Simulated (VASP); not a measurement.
# ScH3 (P6_3/mmc) in VASP: a series of runs, part 2 of 2

VASP 6.6.1. Earlier steps stand in the parts before.

### Step 3. Relaxation of cell and atoms, PBE

The input, INCAR:

```
SYSTEM = ScH3
ALGO = Fast ; EDIFF = 1E-7
EDIFFG = -0.001 ; ENCUT = 600
GGA = PE ; IBRION = 2
ISIF = 3 ; ISMEAR = 0
LASPH = .TRUE. ; LCHARG = .FALSE.
LREAL = .FALSE. ; LWAVE = .FALSE.
NELM = 100 ; NSW = 80
PREC = Accurate ; SIGMA = 0.1
```

The input, KPOINTS:

```
k-points
0
G
  12 12 6
  0 0 0
```

The input, POSCAR:

```
ScH3
1.0
    3.3605515592      0.0000000000      0.0000000000
   -1.6802757796      2.9103230210      0.0000000000
    0.0000000000      0.0000000000      6.0975144777
Sc H
2 6
Direct
    0.3333333333      0.6666666667      0.2500000000
    0.6666666667      0.3333333333      0.7500000000
    0.0000000000      0.0000000000      0.2500000000
    0.3333333333      0.6666666667      0.5925233060
    0.3333333333      0.6666666667      0.9074766940
    0.0000000000      0.0000000000      0.7500000000
    0.6666666667      0.3333333333      0.4074766940
    0.6666666667      0.3333333333      0.0925233060
```

Potentials or basis: VASP PAW PBE potentials, release 64 (Sc_sv, H).

The run is started by

```
$ cat potpaw_PBE.64/Sc_sv/POTCAR potpaw_PBE.64/H/POTCAR > POTCAR
$ mpirun -np 1 vasp_std > vasp.out
```

OUTCAR:

```text
SYSTEM = ScH3
   EDIFF = 1E-7
   EDIFFG = -0.001
   ENCUT = 600
   GGA = PE
   IBRION = 2
   ISIF = 3
   ISMEAR = 0
   LASPH = .TRUE.
   LREAL = .FALSE.
   NELM = 100
   NSW = 80
   PREC = Accurate

 ion  position               nearest neighbor table
   1  0.333  0.667  0.250-   3 1.94   3 1.94   3 1.94   5 2.09   4 2.09
   2  0.667  0.333  0.750-   6 1.94   6 1.94   6 1.94   8 2.09   7 2.09
   3  0.000  0.000  0.250-   1 1.94   1 1.94   1 1.94
   4  0.333  0.667  0.593-   1 2.09
   5  0.333  0.667  0.907-   1 2.09
   6  0.000  0.000  0.750-   2 1.94   2 1.94   2 1.94
   7  0.667  0.333  0.407-   2 2.09
   8  0.667  0.333  0.093-   2 2.09

  LATTYP: Found a hexagonal cell.
 ALAT       =     3.3605515592
 C/A-ratio  =     1.8144386034

  Lattice vectors:

 A1 = (   3.3605515592,   0.0000000000,   0.0000000000)
 A2 = (  -1.6802757796,   2.9103230210,   0.0000000000)
 A3 = (   0.0000000000,   0.0000000000,   6.0975144777)

Analysis of symmetry for initial positions (statically):
=====================================================================
 Subroutine PRICEL returns:
 Original cell was already a primitive cell.

 Routine SETGRP: Setting up the symmetry group for a
 hexagonal supercell.

 Subroutine GETGRP returns: Found 24 space group operations
 (whereof 12 operations were pure point group operations)
 out of a pool of 24 trial point group operations.

The static configuration has the point symmetry D_3d.
 The point group associated with its full space group is D_6h.

Analysis of symmetry for dynamics (positions and initial velocities):
=====================================================================
 Subroutine PRICEL returns:
 Original cell was already a primitive cell.

 Routine SETGRP: Setting up the symmetry group for a
 hexagonal supercell.

[... 139 lines left out ...]
  Fermi-wavevector in a.u.,A,eV,Ry     =   1.272407  2.404500 22.028091  1.619019
  Thomas-Fermi vector in A             =   2.405287
   LORBIT       =      0    0 simple, 1 ext, 2 COOP (PROOUT), +10 PAW based schemes
   GGA     = PE    functional components
   LHFCALC =     F    Hartree Fock is set to
   AEXX    =    0.0000 exact exchange contribution
   IVDW    =     0    specifies the selected vdW correction
   LEPSILON=     F    determine dielectric tensor
   LRPA    =     F    only Hartree local field effects (RPA)
 conjugate gradient relaxation of ions
 non-spin polarized calculation
 RMM-DIIS sequential band-by-band and
 Gauss-broadening in eV      SIGMA  =   0.10
  energy-cutoff  :      600.00
  volume of cell :       59.64
 maximum number of plane-waves:      2008
 NGX is ok and might be reduce to    28
   NGX = 13   NGY = 13   NGZ = 25

--------------------------------------- Ionic step        1  -------------------------------------------

 number of electron      27.9999999 magnetization

 Free energy of the ion-electron system (eV)
  ---------------------------------------------------
  ext. energy  EPLUGINS =         0.00000000
  ---------------------------------------------------
  free energy    TOTEN  =       -36.90414433 eV

  energy without entropy =      -36.90224066  energy(sigma->0) =      -36.90319249

------------------------ aborting loop because EDIFF is reached ----------------------------------------

  FORCE on cell =-STRESS in cart. coord.  units (eV):
  Direction    XX          YY          ZZ          XY          YZ          ZX
  --------------------------------------------------------------------------------------
  -------------------------------------------------------------------------------------
  Total        0.1352605      0.1352605      0.0860535      0.0000000     -0.0000000      0.0000000
  in kB        3.6339325      3.6339325      2.3119293      0.0000000     -0.0000000      0.0000000
  external PRESSURE =       3.1932648 kB  Pullay stress =       0.0000000 kB
[... 197 lines left out ...]
--------------------------------------- Ionic step        6  -------------------------------------------

 number of electron      27.9999999 magnetization

 Free energy of the ion-electron system (eV)
  ---------------------------------------------------
  ext. energy  EPLUGINS =         0.00000000
  ---------------------------------------------------
  free energy    TOTEN  =       -36.90431226 eV

  energy without entropy =      -36.90241757  energy(sigma->0) =      -36.90336491

 E-fermi :   3.5750     XC(G=0): -10.4619

 val. band max:        3.5080520892   @ k =   0.3333   0.2500   0.1667
 cond. band min:       3.7000275604   @ k =   0.0833   0.0833   0.0000
 fundamental gap:      0.1919754711
 Fermi energy:         3.5749777224

 k-point     1 :       0.0000    0.0000    0.0000
  band No.  band energies     occupation
      1     -45.8847      2.00000
      2     -45.8659      2.00000
      3     -24.6670      2.00000
      4     -24.4708      2.00000
      5     -24.3691      2.00000
      6     -24.3691      2.00000
[... 505 lines left out ...]
      6     -24.4842      2.00000
[... 11 lines left out ...]
     18       6.3927      0.00000
     19       6.7931      0.00000

 [... further k-points ...]
[... 5 lines left out ...]
  --------------------------------------------------------------------------------------
  -------------------------------------------------------------------------------------
  Total        0.0002437      0.0002437     -0.0049742     -0.0000000      0.0000000     -0.0000000
  in kB        0.0065284      0.0065284     -0.1332418     -0.0000000      0.0000000     -0.0000000
  external PRESSURE =      -0.0400617 kB  Pullay stress =       0.0000000 kB
[... 23 lines left out ...]
  FREE ENERGIE OF THE ION-ELECTRON SYSTEM (eV)
  ---------------------------------------------------
  free  energy   TOTEN  =       -36.9043122560 eV

  energy  without entropy=      -36.9024175712  energy(sigma->0) =      -36.90336491

 reached required accuracy - stopping structural energy minimisation
```

CONTCAR:

```text
ScH3
   1.00000000000000
     3.3641002127771804   -0.0000000000000000   -0.0000000000000000
    -1.6820501063885902    2.9133962451470854    0.0000000000000000
     0.0000000000000000    0.0000000000000000    6.1026853542624302
  Sc              H
     2     6
Direct
     0.3333333332999970    0.6666666667000030    0.2500000000000000
     0.6666666667000030    0.3333333332999970    0.7500000000000000
     1.0000000000000000    0.0000000000000000    0.2500000000000000
     0.3333333332999970    0.6666666667000030    0.5924748746351608
     0.3333333332999970    0.6666666667000030    0.9075251253648392
     1.0000000000000000    0.0000000000000000    0.7500000000000000
     0.6666666667000030    0.3333333332999970    0.4075251253648391
     0.6666666667000030    0.3333333332999970    0.0924748746351609

  0.00000000E+00  0.00000000E+00  0.00000000E+00
  0.00000000E+00  0.00000000E+00  0.00000000E+00
  0.00000000E+00  0.00000000E+00  0.00000000E+00
  0.00000000E+00  0.00000000E+00  0.00000000E+00
  0.00000000E+00  0.00000000E+00  0.00000000E+00
  0.00000000E+00  0.00000000E+00  0.00000000E+00
  0.00000000E+00  0.00000000E+00  0.00000000E+00
  0.00000000E+00  0.00000000E+00  0.00000000E+00
```

Run time: 8.6 min. Hardware: 1 thread of Oxide Virtual Turin-like, shared host; peak memory 0.23 GiB.

Results:

| Quantity | Value |
| --- | --- |
| Free energy | -36.9043 eV |
| Relaxed volume | 7.48 Å³/atom |
| Relaxed cell | a = 3.364 Å, b = 3.364 Å, c = 6.103 Å, α = 90.00°, β = 90.00°, γ = 120.00° |
| Space group after relaxing (to 0.1 Å) | P6_3/mmc (No. 194) |
| Energy gained by relaxing | 0.0 meV/atom |
| Ionic steps | 6 |
| Pressure after relaxing | 0.0 GPa |
| Band gap on the k mesh | zero (bands 14 and 15 overlap by 1.69 eV) |

The path:
| step | energy change (eV) | largest force (eV/Å) | pressure (GPa) | volume (Å³) |
| --- | --- | --- | --- | --- |
| 1 | 0.0000 | 0.0012 | 0.32 | 59.64 |
| 2 | -0.0002 | 0.0011 | 0.09 | 59.76 |
| 3 | -0.0002 | 0.0010 | 0.00 | 59.81 |
| 4 | -0.0002 | 0.0010 | 0.00 | 59.81 |
| 5 | -0.0002 | 0.0005 | 0.01 | 59.81 |
| 6 | -0.0002 | 0.0001 | 0.00 | 59.81 |

Final structure:
```
Sc H
1.0
     3.36410    0.00000    0.00000
    -1.68205    2.91340    0.00000
     0.00000    0.00000    6.10269
Sc H
2 6
Direct
  0.33333 0.66667 0.25000
  0.66667 0.33333 0.75000
  0.00000 0.00000 0.25000
  0.33333 0.66667 0.59247
  0.33333 0.66667 0.90753
  0.00000 0.00000 0.75000
  0.66667 0.33333 0.40753
  0.66667 0.33333 0.09247
```

Levels at points of the mesh, in eV from the Fermi level:
```tsv
k point	band 12	band 13	band 14	band 15	band 16	band 17
(0.00, 0.00, 0.00)	-1.99	1.15	1.15	1.16	1.31	1.35
(0.50, 0.00, 0.00)	-3.82	-3.54	-3.05	1.49	2.28	3.19
(0.00, 0.00, 0.50)	-3.51	1.17	1.17	1.17	1.17	1.19
(0.50, 0.00, 0.50)	-4.71	-3.37	-3.37	2.18	2.18	2.56
```

The gap in the log of VASP goes by the Fermi energy; the results here count the filled bands.